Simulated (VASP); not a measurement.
# NbTe (Pm-3m) in VASP: a series of runs, part 2 of 2

VASP 6.6.1.

## Step 3: Single point, PBE

The input, INCAR:

```
SYSTEM = NbTe
PREC = Accurate
ENCUT = 500
EDIFF = 1E-6
ISMEAR = 0
SIGMA = 0.019000000000000003
LREAL = .False.
LASPH = .True.
NELM = 120
ALGO = Normal
ISIF = 2
LWAVE = .False.
LCHARG = .False.
GGA = PE
NBANDS = 16
GGA_COMPAT = .False.
```

The input, KPOINTS:

```
Automatic mesh
0
Gamma
  8 8 8
  0 0 0
```

The input, POSCAR:

```
NbTe
1.0
    3.4257000000      0.0000000000      0.0000000000
    0.0000000000      3.4257000000      0.0000000000
    0.0000000000      0.0000000000      3.4257000000
Nb Te
1 1
Direct
    0.5000000000      0.5000000000      0.5000000000
    0.0000000000      0.0000000000      0.0000000000
```

Potentials or basis: VASP PAW PBE potentials, release 64 (Nb_sv, Te).

Command:

```sh
$ cat potpaw_PBE.64/Nb_sv/POTCAR potpaw_PBE.64/Te/POTCAR > POTCAR
$ mpirun -np 1 vasp_std > vasp.out
```

OUTCAR:

```text
SYSTEM = NbTe
   PREC = Accurate
   ENCUT = 500
   EDIFF = 1E-6
   ISMEAR = 0
   LREAL = .False.
   LASPH = .True.
   NELM = 120
   ISIF = 2
   GGA = PE

 ion  position               nearest neighbor table
   1  0.500  0.500  0.500-   2 2.97   2 2.97   2 2.97   2 2.97   2 2.97   2 2.97   2 2.97   2 2.97

   2  0.000  0.000  0.000-   1 2.97   1 2.97   1 2.97   1 2.97   1 2.97   1 2.97   1 2.97   1 2.97

  LATTYP: Found a simple cubic cell.
 ALAT       =     3.4257000000

  Lattice vectors:

 A1 = (   3.4257000000,   0.0000000000,   0.0000000000)
 A2 = (   0.0000000000,   3.4257000000,   0.0000000000)
 A3 = (   0.0000000000,   0.0000000000,   3.4257000000)

Analysis of symmetry for initial positions (statically):
=====================================================================
 Subroutine PRICEL returns:
 Original cell was already a primitive cell.

 Routine SETGRP: Setting up the symmetry group for a
 simple cubic supercell.

 Subroutine GETGRP returns: Found 48 space group operations
 (whereof 48 operations were pure point group operations)
 out of a pool of 48 trial point group operations.

The static configuration has the point symmetry O_h .

Analysis of symmetry for dynamics (positions and initial velocities):
=====================================================================
 Subroutine PRICEL returns:
 Original cell was already a primitive cell.

 Routine SETGRP: Setting up the symmetry group for a
 simple cubic supercell.

 Subroutine GETGRP returns: Found 48 space group operations
 (whereof 48 operations were pure point group operations)
 out of a pool of 48 trial point group operations.

The dynamic configuration has the point symmetry O_h .

 Subroutine INISYM returns: Found 48 space group operations
 (whereof 48 operations are pure point group operations),
 and found     1 'primitive' translations

----------------------------------------------------------------------------------------

                                     Primitive cell

  volume of cell :      40.2020

  direct lattice vectors                    reciprocal lattice vectors
     3.425700000  0.000000000  0.000000000     0.291911142  0.000000000  0.000000000
     0.000000000  3.425700000  0.000000000     0.000000000  0.291911142  0.000000000
     0.000000000  0.000000000  3.425700000     0.000000000  0.000000000  0.291911142

  length of vectors
     3.425700000  3.425700000  3.425700000     0.291911142  0.291911142  0.291911142

  position of ions in fractional coordinates (direct lattice)
     0.500000000  0.500000000  0.500000000
     0.000000000  0.000000000  0.000000000

  ion indices of the primitive-cell ions
   primitive index   ion index
                 1           1
                 2           2

----------------------------------------------------------------------------------------

 KPOINTS: Automatic mesh

Automatic generation of k-mesh.
 Grid dimensions read from file:
 generate k-points for:    8    8    8

 Generating k-lattice:

  Cartesian coordinates                     Fractional coordinates (reciprocal lattice)
     0.036488893  0.000000000  0.000000000     0.125000000  0.000000000  0.000000000
     0.000000000  0.036488893  0.000000000     0.000000000  0.125000000  0.000000000
     0.000000000  0.000000000  0.036488893     0.000000000  0.000000000  0.125000000

  Length of vectors
     0.036488893  0.036488893  0.036488893

  Shift w.r.t. Gamma in fractional coordinates (k-lattice)
     0.000000000  0.000000000  0.000000000

 Subroutine IBZKPT returns following result:
 ===========================================

 Found     35 irreducible k-points:

 Following reciprocal coordinates:
            Coordinates               Weight
  0.000000  0.000000  0.000000      1.000000
  0.125000  0.000000  0.000000      6.000000
  0.250000  0.000000  0.000000      6.000000
  0.375000  0.000000  0.000000      6.000000
  0.500000  0.000000  0.000000      3.000000
  0.125000  0.125000  0.000000     12.000000
[... 16 lines left out ...]
  0.375000  0.375000  0.125000     24.000000
  0.500000  0.375000  0.125000     24.000000
 [... further k-points ...]
   k-points           NKPTS =     35   k-points in BZ     NKDIM =     35   number of bands    NBANDS=     16
   number of dos      NEDOS =    301   number of ions     NIONS =      2
   total plane-waves  NPLWV =  21952
   dimension x,y,z NGX =    28 NGY =   28 NGZ =   28
   dimension x,y,z NGXF=    56 NGYF=   56 NGZF=   56
   ions per type =               1   1
   NGX,Y,Z   is equivalent  to a cutoff of  13.59, 13.59, 13.59 a.u.
   NGXF,Y,Z  is equivalent  to a cutoff of  27.18, 27.18, 27.18 a.u.
 SYSTEM =  NbTe
   PREC   = accura    normal or accurate (medium, high low for compatibility)
   ISTART =      0    job   : 0-new  1-cont  2-samecut
   ICHARG =      2    charge: 1-file 2-atom 10-const
   ISPIN  =      1    spin polarized calculation?
   LNONCOLLINEAR =      F non collinear calculations
   LSORBIT =      F    spin-orbit coupling
   LASPH  =      T    aspherical Exc in radial PAW
   ENCUT  =  500.0 eV  36.75 Ry    6.06 a.u.   6.25  6.25  6.25*2*pi/ulx,y,z
   NELM   =    120;   NELMIN=  2; NELMDL= -5     # of ELM steps
   EDIFF  = 0.1E-05   stopping-criterion for ELM
   LREAL  =      F    real-space projection
   EDIFFG = 0.1E-04   stopping-criterion for IOM
   NSW    =      0    number of steps for IOM
   IBRION =     -1    ionic relax: 0-MD 1-quasi-New 2-CG
   NFREE  =      0    steps in history (QN), initial steepest desc. (CG)
   ISIF   =      2    stress and relaxation
   ISYM   =      2    0-nonsym 1-usesym 2-fastsym
   POTIM  = 0.5000    time-step for ionic-motion
   TEBEG  =    0.0;   TEEND  =   0.0 temperature during run
   PSTRESS=    0.0 pullay stress
   NELECT =      19.0000    total number of electrons
   NUPDOWN=      -1.0000    fix difference up-down
   EMIN   =  10.00;   EMAX   =-10.00  energy-range for DOS
   EFERMI =   0.00;   METHOD = LEGACY
   ISMEAR =     0;   SIGMA  =   0.02  broadening in eV -4-tet -1-fermi 0-gaus
   EFERMI_NEDOS =   21; number of points for ismear=-14 and -15
   IALGO  =     38    algorithm
   IMIX   =      4    mixing-type and parameters
     AMIX     =   0.40;   BMIX     =  1.00
     AMIX_MAG =   1.60;   BMIX_MAG =  1.00
  volume/ion in A,a.u.               =      20.10       135.65
  Fermi-wavevector in a.u.,A,eV,Ry     =   1.275195  2.409770 22.124747  1.626123
  Thomas-Fermi vector in A             =   2.407921
   LORBIT       =      0    0 simple, 1 ext, 2 COOP (PROOUT), +10 PAW based schemes
   GGA     = PE    functional components
   LHFCALC =     F    Hartree Fock is set to
   AEXX    =    0.0000 exact exchange contribution
   IVDW    =     0    specifies the selected vdW correction
   LEPSILON=     F    determine dielectric tensor
   LRPA    =     F    only Hartree local field effects (RPA)
 non-spin polarized calculation
 Gauss-broadening in eV      SIGMA  =   0.02
  energy-cutoff  :      500.00
  volume of cell :       40.20
 maximum number of plane-waves:      1064
 NGX is ok and might be reduce to    28

 number of electron      18.9999999 magnetization

 Free energy of the ion-electron system (eV)
  ---------------------------------------------------
  ext. energy  EPLUGINS =         0.00000000
  ---------------------------------------------------
  free energy    TOTEN  =       -13.48735897 eV

  energy without entropy =      -13.48693195  energy(sigma->0) =      -13.48714546

 E-fermi :  12.0644     XC(G=0): -11.8082

 val. band max:       12.0519759917   @ k =   0.2500   0.1250   0.1250
 cond. band min:      12.0748785641   @ k =   0.2500   0.0000   0.0000
 fundamental gap:      0.0229025724
 Fermi energy:        12.0643988191

 k-point     1 :       0.0000    0.0000    0.0000
  band No.  band energies     occupation
      1     -43.2005      2.00000
      2     -19.2129      2.00000
      3     -19.2129      2.00000
      4     -19.2129      2.00000
      5      -2.3069      2.00000
      6       9.4121      2.00000
[... 8 lines left out ...]
     15      20.2356      0.00000
     16      20.2356      0.00000
[... 419 lines left out ...]
 k-point    24 :       0.5000    0.3750    0.1250
  band No.  band energies     occupation
      1     -43.1759      2.00000
      2     -19.3783      2.00000
      3     -19.3468      2.00000
      4     -19.2049      2.00000
      5       0.0688      2.00000
      6       5.9924      2.00000
[... 8 lines left out ...]
     15      19.5860      0.00000
     16      20.3490      0.00000

 [... further k-points ...]
[... 5 lines left out ...]
  --------------------------------------------------------------------------------------
  -------------------------------------------------------------------------------------
  Total       -0.0858954     -0.0858954     -0.0858954     -0.0000000     -0.0000000     -0.0000000
  in kB       -3.4232038     -3.4232038     -3.4232038     -0.0000000     -0.0000000     -0.0000000
  external PRESSURE =      -3.4232038 kB  Pullay stress =       0.0000000 kB

 VOLUME and BASIS-vectors are now :
 -----------------------------------------------------------------------------
  energy-cutoff  :      500.00
  volume of cell :       40.20
      direct lattice vectors                 reciprocal lattice vectors
     3.425700000  0.000000000  0.000000000     0.291911142  0.000000000  0.000000000
     0.000000000  3.425700000  0.000000000     0.000000000  0.291911142  0.000000000
     0.000000000  0.000000000  3.425700000     0.000000000  0.000000000  0.291911142

 POSITION                                       TOTAL-FORCE (eV/Angst)
 -----------------------------------------------------------------------------------
      1.71285      1.71285      1.71285         0.000000      0.000000      0.000000
      0.00000      0.00000      0.00000         0.000000      0.000000      0.000000
 -----------------------------------------------------------------------------------
    total drift:                                0.000000      0.000000      0.000000

  FREE ENERGIE OF THE ION-ELECTRON SYSTEM (eV)
  ---------------------------------------------------
  free  energy   TOTEN  =       -13.4873589696 eV

  energy  without entropy=      -13.4869319510  energy(sigma->0) =      -13.48714546
```

OSZICAR:

```text
N       E                     dE             d eps       ncg     rms          rms(c)
DAV:   1     0.143383829585E+03    0.14338E+03   -0.92077E+03  1128   0.104E+03
DAV:   2    -0.491260026513E+01   -0.14830E+03   -0.14457E+03  1488   0.364E+02
DAV:   3    -0.137101092795E+02   -0.87975E+01   -0.86680E+01  2032   0.663E+01
DAV:   4    -0.139285080577E+02   -0.21840E+00   -0.21487E+00  1368   0.910E+00
DAV:   5    -0.139353812277E+02   -0.68732E-02   -0.68725E-02  1752   0.171E+00    0.822E+00
DAV:   6    -0.135185915737E+02    0.41679E+00   -0.14211E+00  1616   0.102E+01    0.414E+00
DAV:   7    -0.134946578070E+02    0.23934E-01   -0.81849E-02  1344   0.192E+00    0.196E+00
DAV:   8    -0.134872547059E+02    0.74031E-02   -0.22959E-02  1528   0.113E+00    0.330E-01
DAV:   9    -0.134873314292E+02   -0.76723E-04   -0.19549E-03  1736   0.338E-01    0.235E-01
DAV:  10    -0.134873712902E+02   -0.39861E-04   -0.45897E-04  1440   0.213E-01    0.308E-02
DAV:  11    -0.134873594508E+02    0.11839E-04   -0.45713E-05  1600   0.709E-02    0.133E-02
DAV:  12    -0.134873583935E+02    0.10573E-05   -0.18039E-06  1152   0.158E-02    0.363E-03
DAV:  13    -0.134873589696E+02   -0.57615E-06   -0.38047E-07   760   0.837E-03
   1 F= -.13487359E+02 E0= -.13487145E+02  d E =-.427019E-03
```

It took 20 s on 1 thread of Intel Xeon 8481C, shared host; peak memory 0.17 GiB.

What came out:

```yaml
Free_energy: -13.4874 eV
Pressure: -0.3 GPa
Band_gap_on_the_k_mesh: zero (an odd number of electrons rules out a gap without spin polarisation)
```

Levels at points of the mesh, in eV from the Fermi level:
```
           k point  band 5  band 6  band 7  band 8  band 9  band 10  band 11  band 12  band 13  band 14
(0.00, 0.00, 0.00)  -14.37   -2.65   -2.65   -1.20   -1.20    -1.20     1.06     1.06     1.06     3.56
(0.50, 0.00, 0.00)  -12.63   -7.81   -2.80   -2.80   -1.90     1.22     2.28     4.52     4.79     4.79
(0.50, 0.50, 0.00)  -12.05   -5.54   -5.54   -2.61   -0.35    -0.35     0.61     1.21     2.50     4.05
(0.50, 0.50, 0.50)  -10.29   -6.42   -6.42   -6.42    2.06     2.06     2.06     2.61     2.61     4.83
```

Caveat: spin-orbit coupling is left out, which moves the levels of the heavy elements; an odd number of electrons without spin polarisation forces a metal; a magnetic or distorted state may lie lower.

The gap in the log of VASP goes by the Fermi energy; the results here count the filled bands.